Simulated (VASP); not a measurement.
# Be (Fd-3m) in VASP: notebook

Be is run at these levels: PBE; tasks: relaxation of cell and atoms, single point.

Program: VASP 6.6.1. These are calculated values, not measurements. Logs are shortened: lines on timing, memory, paths and dates and some standing lists are left out, and cuts for length are marked.

## 1. The cell of the first run

The structure is cubic, space group Fd-3m (No. 227). Conventional cell: a = 4.380 Å, b = 4.380 Å, c = 4.380 Å, α = 90.00°, β = 90.00°, γ = 90.00°. Within 2.5 Å of Be (site symmetry -43m) lie 4 Be at 1.90 Å.

This isn't the form of Be at room conditions, which is hcp.

## 2. Relaxation of cell and atoms, PBE, target pressure 45 GPa, at which the enthalpy is minimised

Contents of INCAR:

```
ALGO = Normal
EDIFF = 1E-7
EDIFFG = -0.03
ENCUT = 600
GGA = PE
GGA_COMPAT = False
IBRION = 2
ISIF = 3
ISMEAR = -1
LASPH = True
LCHARG = False
LREAL = False
LWAVE = False
NELM = 120
NELMIN = 4
NSW = 50
PREC = Accurate
PSTRESS = 450.0
SIGMA = 0.1
```

Contents of KPOINTS:

```
k-points
0
Gamma
  17 17 17
```

Contents of POSCAR:

```
Be
1.0
    0.0000000000      2.1900000000      2.1900000000
    2.1900000000      0.0000000000      2.1900000000
    2.1900000000      2.1900000000      0.0000000000
Be
2
Direct
    0.0000000000      0.0000000000      0.0000000000
    0.2500000000      0.2500000000      0.2500000000
```

Potentials or basis: VASP PAW PBE potentials, release 64 (Be).

On the command line:

```
> cat potpaw_PBE.64/Be/POTCAR > POTCAR
> mpirun -np 1 vasp_std > vasp.out
```

OUTCAR:

```text
EDIFF = 1E-7
   EDIFFG = -0.03
   ENCUT = 600
   GGA = PE
   IBRION = 2
   ISIF = 3
   ISMEAR = -1
   LASPH = True
   LREAL = False
   NELM = 120
   NELMIN = 4
   NSW = 50
   PREC = Accurate
   PSTRESS = 450.0

 ion  position               nearest neighbor table
   1  0.000  0.000  0.000-   2 1.90   2 1.90   2 1.90   2 1.90
   2  0.250  0.250  0.250-   1 1.90   1 1.90   1 1.90   1 1.90

  LATTYP: Found a face centered cubic cell.
 ALAT       =     4.3800000000

  Lattice vectors:

 A1 = (   0.0000000000,   2.1900000000,   2.1900000000)
 A2 = (   2.1900000000,   0.0000000000,   2.1900000000)
 A3 = (   2.1900000000,   2.1900000000,   0.0000000000)

Analysis of symmetry for initial positions (statically):
=====================================================================
 Subroutine PRICEL returns:
 Original cell was already a primitive cell.

 Routine SETGRP: Setting up the symmetry group for a
 face centered cubic supercell.

 Subroutine GETGRP returns: Found 48 space group operations
 (whereof 24 operations were pure point group operations)
 out of a pool of 48 trial point group operations.

The static configuration has the point symmetry T_d .
 The point group associated with its full space group is O_h .

Analysis of symmetry for dynamics (positions and initial velocities):
=====================================================================
 Subroutine PRICEL returns:
 Original cell was already a primitive cell.

 Routine SETGRP: Setting up the symmetry group for a
 face centered cubic supercell.

 Subroutine GETGRP returns: Found 48 space group operations
 (whereof 24 operations were pure point group operations)
 out of a pool of 48 trial point group operations.

The dynamic configuration has the point symmetry T_d .
 The point group associated with its full space group is O_h .

 Subroutine INISYM returns: Found 48 space group operations
 (whereof 24 operations are pure point group operations),
 and found     1 'primitive' translations

----------------------------------------------------------------------------------------

                                     Primitive cell

  volume of cell :      21.0069

  direct lattice vectors                    reciprocal lattice vectors
     0.000000000  2.190000000  2.190000000    -0.228310502  0.228310502  0.228310502
     2.190000000  0.000000000  2.190000000     0.228310502 -0.228310502  0.228310502
     2.190000000  2.190000000  0.000000000     0.228310502  0.228310502 -0.228310502

  length of vectors
     3.097127702  3.097127702  3.097127702     0.395445390  0.395445390  0.395445390

  position of ions in fractional coordinates (direct lattice)
     0.000000000  0.000000000  0.000000000
     0.250000000  0.250000000  0.250000000

  ion indices of the primitive-cell ions
   primitive index   ion index
                 1           1
                 2           2

----------------------------------------------------------------------------------------

 KPOINTS: k-points

Automatic generation of k-mesh.
 Grid dimensions read from file:
 generate k-points for:   17   17   17

 Generating k-lattice:

  Cartesian coordinates                     Fractional coordinates (reciprocal lattice)
    -0.013430030  0.013430030  0.013430030     0.058823529  0.000000000  0.000000000
     0.013430030 -0.013430030  0.013430030     0.000000000  0.058823529  0.000000000
     0.013430030  0.013430030 -0.013430030     0.000000000  0.000000000  0.058823529

  Length of vectors
     0.023261494  0.023261494  0.023261494

  Shift w.r.t. Gamma in fractional coordinates (k-lattice)
     0.000000000  0.000000000  0.000000000

 Subroutine IBZKPT returns following result:
 ===========================================

 Found    165 irreducible k-points:

 Following reciprocal coordinates:
            Coordinates               Weight
  0.000000  0.000000  0.000000      1.000000
  0.058824  0.000000  0.000000      8.000000
  0.117647  0.000000  0.000000      8.000000
  0.176471  0.000000  0.000000      8.000000
  0.235294  0.000000  0.000000      8.000000
  0.294118  0.000000  0.000000      8.000000
[... 16 lines left out ...]
 -0.176471  0.058824  0.000000     24.000000
 -0.117647  0.058824  0.000000     24.000000
 [... further k-points ...]
   k-points           NKPTS =    165   k-points in BZ     NKDIM =    165   number of bands    NBANDS=      6
   number of dos      NEDOS =    301   number of ions     NIONS =      2
   total plane-waves  NPLWV =  21952
   dimension x,y,z NGX =    28 NGY =   28 NGZ =   28
   dimension x,y,z NGXF=    56 NGYF=   56 NGZF=   56
   ions per type =               2
   NGX,Y,Z   is equivalent  to a cutoff of  15.03, 15.03, 15.03 a.u.
   NGXF,Y,Z  is equivalent  to a cutoff of  30.06, 30.06, 30.06 a.u.
 SYSTEM =  unknown system
   PREC   = accura    normal or accurate (medium, high low for compatibility)
   ISTART =      0    job   : 0-new  1-cont  2-samecut
   ICHARG =      2    charge: 1-file 2-atom 10-const
   ISPIN  =      1    spin polarized calculation?
   LNONCOLLINEAR =      F non collinear calculations
   LSORBIT =      F    spin-orbit coupling
   LASPH  =      T    aspherical Exc in radial PAW
   ENCUT  =  600.0 eV  44.10 Ry    6.64 a.u.   6.19  6.19  6.19*2*pi/ulx,y,z
   NELM   =    120;   NELMIN=  4; NELMDL= -5     # of ELM steps
   EDIFF  = 0.1E-06   stopping-criterion for ELM
   LREAL  =      F    real-space projection
   EDIFFG = -.3E-01   stopping-criterion for IOM
   NSW    =     50    number of steps for IOM
   IBRION =      2    ionic relax: 0-MD 1-quasi-New 2-CG
   NFREE  =      1    steps in history (QN), initial steepest desc. (CG)
   ISIF   =      3    stress and relaxation
   ISYM   =      2    0-nonsym 1-usesym 2-fastsym
   POTIM  = 0.5000    time-step for ionic-motion
   TEBEG  =    0.0;   TEEND  =   0.0 temperature during run
   PSTRESS=  450.0 pullay stress
   NELECT =       4.0000    total number of electrons
   NUPDOWN=      -1.0000    fix difference up-down
   EMIN   =  10.00;   EMAX   =-10.00  energy-range for DOS
   EFERMI =   0.00;   METHOD = LEGACY
   ISMEAR =    -1;   SIGMA  =   0.10  broadening in eV -4-tet -1-fermi 0-gaus
   EFERMI_NEDOS =   21; number of points for ismear=-14 and -15
   IALGO  =     38    algorithm
   IMIX   =      4    mixing-type and parameters
     AMIX     =   0.40;   BMIX     =  1.00
     AMIX_MAG =   1.60;   BMIX_MAG =  1.00
  volume/ion in A,a.u.               =      10.50        70.88
  Fermi-wavevector in a.u.,A,eV,Ry     =   0.941833  1.779807 12.069048  0.887050
  Thomas-Fermi vector in A             =   2.069383
   LORBIT       =      0    0 simple, 1 ext, 2 COOP (PROOUT), +10 PAW based schemes
   GGA     = PE    functional components
   LHFCALC =     F    Hartree Fock is set to
   AEXX    =    0.0000 exact exchange contribution
   IVDW    =     0    specifies the selected vdW correction
   LEPSILON=     F    determine dielectric tensor
   LRPA    =     F    only Hartree local field effects (RPA)
 conjugate gradient relaxation of ions
 non-spin polarized calculation
  energy-cutoff  :      600.00
  volume of cell :       21.01
 maximum number of plane-waves:       725
 NGX is ok and might be reduce to    28

--------------------------------------- Ionic step        1  -------------------------------------------

 number of electron       4.0000000 magnetization

 Free energy of the ion-electron system (eV)
  ---------------------------------------------------
  ext. energy  EPLUGINS =         0.00000000
  ---------------------------------------------------
  free energy    TOTEN  =        -3.74587071 eV

  energy without entropy =       -3.71865346  energy(sigma->0) =       -3.73226208

 E-fermi :   3.7991     XC(G=0):  -9.5734

 val. band max:        3.7853322082   @ k =   0.4706   0.3529   0.0000
 cond. band min:       3.8283233382   @ k =  -0.4118   0.4118   0.1765
 fundamental gap:      0.0429911300
 Fermi energy:         3.7990573598

 k-point     1 :       0.0000    0.0000    0.0000
  band No.  band energies     occupation
      1      -4.9777      2.00000
      2       9.8300      0.00000
      3       9.8300      0.00000
      4       9.8300      0.00000
      5      12.6821      0.00000
      6      12.6821      0.00000

 k-point     2 :       0.0588    0.0000    0.0000
  band No.  band energies     occupation
      1      -4.9155      2.00000
      2       9.2046      0.00000
      3       9.6524      0.00000
      4       9.6524      0.00000
      5      12.9102      0.00000
      6      12.9102      0.00000

 k-point     3 :       0.1176    0.0000    0.0000
  band No.  band energies     occupation
      1      -4.7293      2.00000
      2       7.9523      0.00000
      3       9.2536      0.00000
      4       9.2536      0.00000
      5      13.4283      0.00000
      6      13.4283      0.00000

 k-point     4 :       0.1765    0.0000    0.0000
  band No.  band energies     occupation
      1      -4.4194      2.00000
      2       6.5472      0.00000
      3       8.8104      0.00000
      4       8.8104      0.00000
      5      13.9599      0.00000
      6      13.9599      0.00000
[... 231 lines left out ...]
 VOLUME and BASIS-vectors are now :
 -----------------------------------------------------------------------------
  energy-cutoff  :      600.00
  volume of cell :       17.44
      direct lattice vectors                 reciprocal lattice vectors
     0.000000000  2.058351458  2.058351458    -0.242912841  0.242912841  0.242912841
     2.058351458 -0.000000000  2.058351458     0.242912841 -0.242912841  0.242912841
     2.058351458  2.058351458  0.000000000     0.242912841  0.242912841 -0.242912841

 POSITION                                       TOTAL-FORCE (eV/Angst)
 -----------------------------------------------------------------------------------
      0.00000      0.00000      0.00000         0.000000      0.000000      0.000000
      1.02918      1.02918      1.02918        -0.000000     -0.000000     -0.000000
 -----------------------------------------------------------------------------------
    total drift:                                0.000000      0.000000     -0.000000

  FREE ENERGIE OF THE ION-ELECTRON SYSTEM (eV)
  ---------------------------------------------------
  free  energy   TOTEN  =        -2.8815292182 eV

  energy  without entropy=       -2.8568521050  energy(sigma->0) =       -2.86919066

  enthalpy is  TOTEN    =         2.0172799378 eV   P V=        4.8988091559

--------------------------------------- Ionic step        3  -------------------------------------------

 number of electron       4.0000000 magnetization

 Free energy of the ion-electron system (eV)
  ---------------------------------------------------
  ext. energy  EPLUGINS =         0.00000000
  ---------------------------------------------------
  free energy    TOTEN  =        -3.18244806 eV

  energy without entropy =       -3.15721988  energy(sigma->0) =       -3.16983397

 E-fermi :   4.7691     XC(G=0): -10.0007

 val. band max:        4.7512444620   @ k =   0.4118   0.2353   0.0588
 cond. band min:       4.7733624305   @ k =  -0.4118   0.4118   0.1765
 fundamental gap:      0.0221179684
 Fermi energy:         4.7690986799

 k-point     1 :       0.0000    0.0000    0.0000
  band No.  band energies     occupation
      1      -4.6689      2.00000
      2      11.3713      0.00000
      3      11.3713      0.00000
      4      11.3713      0.00000
      5      14.3546      0.00000
      6      14.3546      0.00000

 k-point     2 :       0.0588    0.0000    0.0000
  band No.  band energies     occupation
      1      -4.6030      2.00000
      2      10.6627      0.00000
      3      11.1671      0.00000
      4      11.1671      0.00000
      5      14.6157      0.00000
      6      14.6157      0.00000

 k-point     3 :       0.1176    0.0000    0.0000
  band No.  band energies     occupation
      1      -4.4054      2.00000
      2       9.2807      0.00000
      3      10.7164      0.00000
      4      10.7164      0.00000
      5      15.1999      0.00000
      6      15.1999      0.00000

 k-point     4 :       0.1765    0.0000    0.0000
  band No.  band energies     occupation
      1      -4.0770      2.00000
      2       7.7526      0.00000
      3      10.2227      0.00000
      4      10.2227      0.00000
      5      15.7852      0.00000
      6      15.7852      0.00000
[... 193 lines left out ...]
 VOLUME and BASIS-vectors are now :
 -----------------------------------------------------------------------------
  energy-cutoff  :      600.00
  volume of cell :       18.41
      direct lattice vectors                 reciprocal lattice vectors
     0.000000000  2.095738622  2.095738622    -0.238579370  0.238579370  0.238579370
     2.095738622 -0.000000000  2.095738622     0.238579370 -0.238579370  0.238579370
     2.095738622  2.095738622  0.000000000     0.238579370  0.238579370 -0.238579370

 POSITION                                       TOTAL-FORCE (eV/Angst)
 -----------------------------------------------------------------------------------
      0.00000      0.00000      0.00000        -0.000000     -0.000000     -0.000000
      1.04787      1.04787      1.04787         0.000000      0.000000      0.000000
 -----------------------------------------------------------------------------------
    total drift:                                0.000000      0.000000     -0.000000

  FREE ENERGIE OF THE ION-ELECTRON SYSTEM (eV)
  ---------------------------------------------------
  free  energy   TOTEN  =        -3.1824480592 eV

  energy  without entropy=       -3.1572198813  energy(sigma->0) =       -3.16983397

  enthalpy is  TOTEN    =         1.9881797563 eV   P V=        5.1706278155

 reached required accuracy - stopping structural energy minimisation
```

It took 61 s on 1 thread of Intel Xeon 8481C, shared host; peak memory 0.17 GiB.

What came out:

| Item | Value |
| --- | --- |
| Free energy | -3.1824 eV |
| Relaxed volume | 9.20 Å³/atom |
| Relaxed cell | a = 2.964 Å, b = 2.964 Å, c = 2.964 Å, α = 60.00°, β = 60.00°, γ = 60.00° |
| Space group after relaxing (to 0.1 Å) | Fd-3m (No. 227) |
| Energy change on relaxing (the run minimises the enthalpy) | +281.7 meV/atom |
| Ionic steps | 3 |
| Pressure after relaxing | 45.0 GPa |
| Band gap on the k mesh | zero (bands 2 and 3 overlap by 8.43 eV) |

Step by step:
```tsv
step	energy change (eV)	largest force (eV/Å)	pressure (GPa)	volume (Å³)
1	0.0000	0.0000	25.99	21.01
2	0.8643	0.0000	54.92	17.44
3	0.5634	0.0000	45.04	18.41
```

Final structure:
```
Be
1.0
     0.00000    2.09574    2.09574
     2.09574    0.00000    2.09574
     2.09574    2.09574    0.00000
Be
2
Direct
  0.00000 0.00000 0.00000
  0.25000 0.25000 0.25000
```

Levels at points of the mesh, in eV from the Fermi level:
| k point | band 1 | band 2 | band 3 | band 4 | band 5 |
| --- | --- | --- | --- | --- | --- |
| (0.00, 0.00, 0.00) | -9.44 | 6.60 | 6.60 | 6.60 | 9.59 |

Caveat: the cell is relaxed towards a set pressure, so the run minimises the enthalpy, not the energy.

## 3. Single point, PBE

This run uses another cell than the first one, of 9.20 Å³/atom.

Contents of INCAR:

```
ALGO = Normal
EDIFF = 1E-6
ENCUT = 600
GGA = PE
GGA_COMPAT = F
ISIF = 2
ISMEAR = -1
LASPH = T
LCHARG = T
LELF = T
LREAL = F
LVHAR = T
LWAVE = F
NBANDS = 9
NELM = 120
PREC = Accurate
SIGMA = 0.1
```

KPOINTS is that of step 2.

Contents of POSCAR:

```
Be
1.0
    0.0000000000      2.0953899838      2.0953899838
    2.0953899838      0.0000000000      2.0953899838
    2.0953899838      2.0953899838      0.0000000000
Be
2
Direct
    0.0000000000      0.0000000000      0.0000000000
    0.2500000000      0.2500000000      0.2500000000
```

Potentials or basis: VASP PAW PBE potentials, release 64 (Be).

On the command line:

```
> cat potpaw_PBE.64/Be/POTCAR > POTCAR
> mpirun -np 1 vasp_std > vasp.out
```

Wall time 11 s (1 thread of Intel Xeon 8481C, shared host); peak memory 0.15 GiB.

The run converged. Its results:

| Property | Result |
| --- | --- |
| Free energy | -3.1798 eV |
| Pressure | 45.1 GPa |
| Band gap on the k mesh | zero (bands 2 and 3 overlap by 8.44 eV) |

Levels at points of the mesh, in eV from the Fermi level:
```csv
k point,band 1,band 2,band 3,band 4,band 5,band 6,band 7
"(0.00, 0.00, 0.00)",-9.44,6.60,6.60,6.60,9.59,9.59,9.59
```

Caveat: the cell stands under pressure.

The gap in the log of VASP goes by the Fermi energy; the results here count the filled bands.